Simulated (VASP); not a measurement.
# HgSe (F-43m) in VASP: relaxation of the atoms with r2SCAN

Aim: the relaxation of the atoms of HgSe with r2SCAN.

Program: VASP 6.6.1. These are calculated values, not measurements. Logs are shortened: lines on timing, memory, paths and dates and some standing lists are left out, and cuts for length are marked.

### 1 The cell of the first run

Symmetry: F-43m, No. 216, cubic system. The conventional cell has a = 6.133 Å, b = 6.133 Å, c = 6.133 Å, α = 90.00°, β = 90.00°, γ = 90.00°. Hg (site symmetry -43m) has 4 Se at 2.66 Å within 3.5 Å. Se (site symmetry -43m) has 4 Hg at 2.66 Å within 3.5 Å.

### 2 Relaxation of the atoms, r2SCAN

POSCAR

```
HgSe
1.0
    0.0000000000      3.0663531500      3.0663531500
    3.0663531500      0.0000000000      3.0663531500
    3.0663531500      3.0663531500      0.0000000000
Hg Se
1 1
Direct
    0.0000000000      0.0000000000      0.0000000000
    0.2500000000      0.2500000000      0.2500000000
```

INCAR.step1

```
SYSTEM = HgSe
  PREC = Accurate
  ENCUT = 500
  ISMEAR = -1
  SIGMA = 0.1
  LREAL = .False.
  LASPH = .True.
  NELM = 120
  GGA = PE
  ALGO = Normal
  EDIFF = 1E-5
  LWAVE = .True.
  LCHARG = .False.
  GGA_COMPAT = .False.
  IBRION = 2
  EDIFFG = -0.01
  NELMIN = 4
  NSW = 100
```

INCAR.step2

```
SYSTEM = HgSe
  PREC = Accurate
  ENCUT = 500
  EDIFF = 1E-7
  ISMEAR = -1
  SIGMA = 0.1
  LREAL = .False.
  LASPH = .True.
  NELM = 120
  ALGO = Normal
  ISIF = 2
  LWAVE = .False.
  LCHARG = .False.
  METAGGA = R2SCAN
  LMIXTAU = .True.
  IBRION = 2
  NSW = 100
  EDIFFG = -0.01
  ISTART = 1
  GGA_COMPAT = .False.
  NELMIN = 4
```

KPOINTS

```
Automatic mesh
0
Gamma
  10 10 10
  0 0 0
```

Potentials or basis: VASP PAW PBE potentials, release 64 (Hg, Se).

Started as:

```bash
$ cat potpaw_PBE.64/Hg/POTCAR potpaw_PBE.64/Se/POTCAR > POTCAR
$ cp INCAR.step1 INCAR
$ mpirun -np 1 vasp_std > vasp.out
$ cp INCAR.step2 INCAR
$ mpirun -np 1 vasp_std > vasp.out
```

OUTCAR:

```text
SYSTEM = HgSe
   PREC = Accurate
   ENCUT = 500
   EDIFF = 1E-7
   ISMEAR = -1
   LREAL = .False.
   LASPH = .True.
   NELM = 120
   ISIF = 2
   METAGGA = R2SCAN
   IBRION = 2
   NSW = 100
   EDIFFG = -0.01
   ISTART = 1
   NELMIN = 4

 ion  position               nearest neighbor table
   1  0.000  0.000  0.000-   2 2.66   2 2.66   2 2.66   2 2.66
   2  0.250  0.250  0.250-   1 2.66   1 2.66   1 2.66   1 2.66

  LATTYP: Found a face centered cubic cell.
 ALAT       =     6.1327063000

  Lattice vectors:

 A1 = (   0.0000000000,   3.0663531500,   3.0663531500)
 A2 = (   3.0663531500,   0.0000000000,   3.0663531500)
 A3 = (   3.0663531500,   3.0663531500,   0.0000000000)

Analysis of symmetry for initial positions (statically):
=====================================================================
 Subroutine PRICEL returns:
 Original cell was already a primitive cell.

 Routine SETGRP: Setting up the symmetry group for a
 face centered cubic supercell.

 Subroutine GETGRP returns: Found 24 space group operations
 (whereof 24 operations were pure point group operations)
 out of a pool of 48 trial point group operations.

The static configuration has the point symmetry T_d .

Analysis of symmetry for dynamics (positions and initial velocities):
=====================================================================
 Subroutine PRICEL returns:
 Original cell was already a primitive cell.

 Routine SETGRP: Setting up the symmetry group for a
 face centered cubic supercell.

 Subroutine GETGRP returns: Found 24 space group operations
 (whereof 24 operations were pure point group operations)
 out of a pool of 48 trial point group operations.

The dynamic configuration has the point symmetry T_d .

 Subroutine INISYM returns: Found 24 space group operations
 (whereof 24 operations are pure point group operations),
 and found     1 'primitive' translations

----------------------------------------------------------------------------------------

                                     Primitive cell

  volume of cell :      57.6629

  direct lattice vectors                    reciprocal lattice vectors
     0.000000000  3.066353150  3.066353150    -0.163060149  0.163060149  0.163060149
     3.066353150  0.000000000  3.066353150     0.163060149 -0.163060149  0.163060149
     3.066353150  3.066353150  0.000000000     0.163060149  0.163060149 -0.163060149

  length of vectors
     4.336478212  4.336478212  4.336478212     0.282428462  0.282428462  0.282428462

  position of ions in fractional coordinates (direct lattice)
     0.000000000  0.000000000  0.000000000
     0.250000000  0.250000000  0.250000000

  ion indices of the primitive-cell ions
   primitive index   ion index
                 1           1
                 2           2

----------------------------------------------------------------------------------------

 KPOINTS: Automatic mesh

Automatic generation of k-mesh.
 Grid dimensions read from file:
 generate k-points for:   10   10   10

 Generating k-lattice:

  Cartesian coordinates                     Fractional coordinates (reciprocal lattice)
    -0.016306015  0.016306015  0.016306015     0.100000000  0.000000000  0.000000000
     0.016306015 -0.016306015  0.016306015     0.000000000  0.100000000  0.000000000
     0.016306015  0.016306015 -0.016306015     0.000000000  0.000000000  0.100000000

  Length of vectors
     0.028242846  0.028242846  0.028242846

  Shift w.r.t. Gamma in fractional coordinates (k-lattice)
     0.000000000  0.000000000  0.000000000

 Subroutine IBZKPT returns following result:
 ===========================================

 Found     47 irreducible k-points:

 Following reciprocal coordinates:
            Coordinates               Weight
  0.000000  0.000000  0.000000      1.000000
  0.100000  0.000000  0.000000      8.000000
  0.200000  0.000000  0.000000      8.000000
  0.300000  0.000000  0.000000      8.000000
  0.400000  0.000000  0.000000      8.000000
  0.500000  0.000000  0.000000      4.000000
[... 16 lines left out ...]
  0.300000  0.300000  0.000000      6.000000
  0.400000  0.300000  0.000000     24.000000
 [... further k-points ...]
   k-points           NKPTS =     47   k-points in BZ     NKDIM =     47   number of bands    NBANDS=     13
   number of dos      NEDOS =    301   number of ions     NIONS =      2
   total plane-waves  NPLWV =  32768
   dimension x,y,z NGX =    32 NGY =   32 NGZ =   32
   dimension x,y,z NGXF=    64 NGYF=   64 NGZF=   64
   ions per type =               1   1
   NGX,Y,Z   is equivalent  to a cutoff of  12.27, 12.27, 12.27 a.u.
   NGXF,Y,Z  is equivalent  to a cutoff of  24.54, 24.54, 24.54 a.u.
 SYSTEM =  HgSe
   PREC   = accura    normal or accurate (medium, high low for compatibility)
   ISTART =      1    job   : 0-new  1-cont  2-samecut
   ICHARG =      0    charge: 1-file 2-atom 10-const
   ISPIN  =      1    spin polarized calculation?
   LNONCOLLINEAR =      F non collinear calculations
   LSORBIT =      F    spin-orbit coupling
   LASPH  =      T    aspherical Exc in radial PAW
   ENCUT  =  500.0 eV  36.75 Ry    6.06 a.u.   7.91  7.91  7.91*2*pi/ulx,y,z
   NELM   =    120;   NELMIN=  4; NELMDL=  0     # of ELM steps
   EDIFF  = 0.1E-06   stopping-criterion for ELM
   LREAL  =      F    real-space projection
   EDIFFG = -.1E-01   stopping-criterion for IOM
   NSW    =    100    number of steps for IOM
   IBRION =      2    ionic relax: 0-MD 1-quasi-New 2-CG
   NFREE  =      1    steps in history (QN), initial steepest desc. (CG)
   ISIF   =      2    stress and relaxation
   ISYM   =      2    0-nonsym 1-usesym 2-fastsym
   POTIM  = 0.5000    time-step for ionic-motion
   TEBEG  =    0.0;   TEEND  =   0.0 temperature during run
   PSTRESS=    0.0 pullay stress
   NELECT =      18.0000    total number of electrons
   NUPDOWN=      -1.0000    fix difference up-down
   EMIN   =  10.00;   EMAX   =-10.00  energy-range for DOS
   EFERMI =   0.00;   METHOD = LEGACY
   ISMEAR =    -1;   SIGMA  =   0.10  broadening in eV -4-tet -1-fermi 0-gaus
   EFERMI_NEDOS =   21; number of points for ismear=-14 and -15
   IALGO  =     38    algorithm
   IMIX   =      4    mixing-type and parameters
     AMIX     =   0.40;   BMIX     =  1.00
     AMIX_MAG =   1.60;   BMIX_MAG =  1.00
  volume/ion in A,a.u.               =      28.83       194.56
  Fermi-wavevector in a.u.,A,eV,Ry     =   1.110538  2.098613 16.779998  1.233295
  Thomas-Fermi vector in A             =   2.247091
   LORBIT       =      0    0 simple, 1 ext, 2 COOP (PROOUT), +10 PAW based schemes
   METAGGA = R2SCAN    functional components
   LHFCALC =     F    Hartree Fock is set to
   AEXX    =    0.0000 exact exchange contribution
   IVDW    =     0    specifies the selected vdW correction
   LEPSILON=     F    determine dielectric tensor
   LRPA    =     F    only Hartree local field effects (RPA)
 conjugate gradient relaxation of ions
 non-spin polarized calculation
  energy-cutoff  :      500.00
  volume of cell :       57.66
 maximum number of plane-waves:      1477
   NGX = 15   NGY = 15   NGZ = 15

 number of electron      18.0000001 magnetization

 Free energy of the ion-electron system (eV)
  ---------------------------------------------------
  ext. energy  EPLUGINS =         0.00000000
  ---------------------------------------------------
  free energy    TOTEN  =       -64.14213584 eV

  energy without entropy =      -64.14079946  energy(sigma->0) =      -64.14146765

 E-fermi :   1.4644     XC(G=0):  -9.5282

 val. band max:        1.2229122791   @ k =   0.0000   0.0000   0.0000
 cond. band min:       1.8382562540   @ k =   0.1000   0.0000   0.0000
 fundamental gap:      0.6153439748
 Fermi energy:         1.4643748042

 k-point     1 :       0.0000    0.0000    0.0000
  band No.  band energies     occupation
      1     -12.5504      2.00000
      2      -6.0479      2.00000
      3      -6.0479      2.00000
      4      -6.0479      2.00000
      5      -5.2964      2.00000
      6      -5.2964      2.00000
      7       0.5560      1.99977
      8       1.2229      1.83587
      9       1.2229      1.83587
     10       1.2229      1.83587
     11       7.1874      0.00000
     12       7.1874      0.00000
     13       7.1874      0.00000

 k-point     2 :       0.1000    0.0000    0.0000
  band No.  band energies     occupation
      1     -12.5082      2.00000
      2      -6.0279      2.00000
      3      -6.0279      2.00000
      4      -6.0270      2.00000
      5      -5.2980      2.00000
      6      -5.2980      2.00000
      7      -0.2370      2.00000
      8       1.1214      1.93726
      9       1.1214      1.93726
     10       1.8383      0.04646
     11       6.8795      0.00000
     12       7.3317      0.00000
     13       7.3317      0.00000

 k-point     3 :       0.2000    0.0000    0.0000
  band No.  band energies     occupation
      1     -12.3955      2.00000
      2      -5.9779      2.00000
      3      -5.9779      2.00000
      4      -5.9410      2.00000
      5      -5.2974      2.00000
      6      -5.2974      2.00000
      7      -1.3868      2.00000
      8       0.8695      1.99479
      9       0.8695      1.99479
     10       2.4053      0.00016
     11       6.7586      0.00000
     12       7.6449      0.00000
     13       7.6449      0.00000
[... 305 lines left out ...]
 k-point    23 :       0.3000    0.3000    0.0000
  band No.  band energies     occupation
      1     -12.1515      2.00000
      2      -5.9376      2.00000
      3      -5.7476      2.00000
      4      -5.7476      2.00000
      5      -5.3258      2.00000
      6      -5.2256      2.00000
      7      -2.4379      2.00000
      8      -0.3379      2.00000
      9      -0.3379      2.00000
     10       4.0242      0.00000
     11       4.9436      0.00000
     12       9.3635      0.00000
     13       9.5628      0.00000

 k-point    24 :       0.4000    0.3000    0.0000
  band No.  band energies     occupation
      1     -12.0563      2.00000
      2      -5.8750      2.00000
      3      -5.6826      2.00000
      4      -5.6540      2.00000
      5      -5.2339      2.00000
      6      -5.2142      2.00000
      7      -3.0268      2.00000
      8      -0.7332      2.00000
      9      -0.5723      2.00000
     10       4.2232      0.00000
     11       5.0552      0.00000
     12       8.9469      0.00000
     13       9.9653      0.00000

 [... further k-points ...]

------------------------ aborting loop because EDIFF is reached ----------------------------------------

  FORCE on cell =-STRESS in cart. coord.  units (eV):
  Direction    XX          YY          ZZ          XY          YZ          ZX
  --------------------------------------------------------------------------------------
  -------------------------------------------------------------------------------------
  Total        0.5599167      0.5599167      0.5599167      0.0000000      0.0000000      0.0000000
  in kB       15.5574180     15.5574180     15.5574180      0.0000000      0.0000000      0.0000000
  external PRESSURE =      15.5574180 kB  Pullay stress =       0.0000000 kB

 VOLUME and BASIS-vectors are now :
 -----------------------------------------------------------------------------
  energy-cutoff  :      500.00
  volume of cell :       57.66
      direct lattice vectors                 reciprocal lattice vectors
     0.000000000  3.066353150  3.066353150    -0.163060149  0.163060149  0.163060149
     3.066353150  0.000000000  3.066353150     0.163060149 -0.163060149  0.163060149
     3.066353150  3.066353150  0.000000000     0.163060149  0.163060149 -0.163060149

 POSITION                                       TOTAL-FORCE (eV/Angst)
 -----------------------------------------------------------------------------------
      0.00000      0.00000      0.00000         0.000000      0.000000      0.000000
      1.53318      1.53318      1.53318        -0.000000     -0.000000     -0.000000
 -----------------------------------------------------------------------------------
    total drift:                               -0.000000     -0.000000     -0.000000

  FREE ENERGIE OF THE ION-ELECTRON SYSTEM (eV)
  ---------------------------------------------------
  free  energy   TOTEN  =       -64.1421358383 eV

  energy  without entropy=      -64.1407994621  energy(sigma->0) =      -64.14146765

 reached required accuracy - stopping structural energy minimisation
```

It took 3.7 min on 1 thread of Intel Xeon 8259CL, shared host; peak memory 0.21 GiB.

Results:

- Free energy: -64.1421 eV
- Pressure after relaxing: 1.6 GPa
- Band gap on the k mesh: zero (filled and empty bands touch)

Final structure:
```xyz
2
Lattice="0.0000 3.0664 3.0664 3.0664 0.0000 3.0664 3.0664 3.0664 0.0000" Properties=species:S:1:pos:R:3 pbc="T T T"
Hg    0.0000    0.0000    0.0000
Se    1.5332    1.5332    1.5332
```

Caveat: the relaxation stopped at its first step, so nothing moved; semilocal functionals underestimate gaps, and a narrow one can read as zero; the PAW data sets were made with another functional, which shifts forces and pressure a little; spin-orbit coupling is left out, which moves the levels of the heavy elements.

The gap in the log of VASP goes by the Fermi energy; the results here count the filled bands.